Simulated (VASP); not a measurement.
Runs of VASP 6.6.1 on InSb. The structure is that of space group F-43m (No. 216), or close to it. The cells are those of the table. 

```csv
level,cell,gap on the mesh (eV),pressure (GPa),largest force (eV/Å)
r2SCAN,"a = 4.642 Å, angles 58.6°, 2 atoms",0.10,(a),-
r2SCAN,"a = 4.633 Å, angles 60.7°, 2 atoms",0.12,-0.6,0.01
PBE,"a = 4.633 Å, angles 60.7°, 2 atoms",(c),0.9,0.01
PBE,"a = 4.638 Å, angles 60.0°, 2 atoms",(b),1.4,-
r2SCAN,"a = 4.638 Å, angles 60.0°, 2 atoms",-,0.0,-
```

Alike in all rows: task single point; potentials or basis VASP PAW PBE potentials, release 64 (In_d, Sb); no spin polarisation; k mesh 6 × 6 × 6; cutoff (eV) 520; smearing fermi-dirac 0.02 eV.

Fill in the values left out.

(a) 1.3; (b) none; (c) 0.11.

Caveats: spin-orbit coupling is left out, which moves the levels of the heavy elements; the PAW data sets were made with another functional, which shifts forces and pressure a little (some runs).

A k mesh can miss the band edges, and the runs leave out spin-orbit coupling on In, Sb.

Wall time of the runs with 2 atoms in the input: PBE single point (2 runs), 23 to 46 s each; r2SCAN single point (3 runs), 1.7 to 2.3 min each. They ran on one MPI rank of Intel Xeon Platinum 8259CL (Skylake/Cascade Lake). Each time covers all that its run computed. The hosts were shared with other jobs.
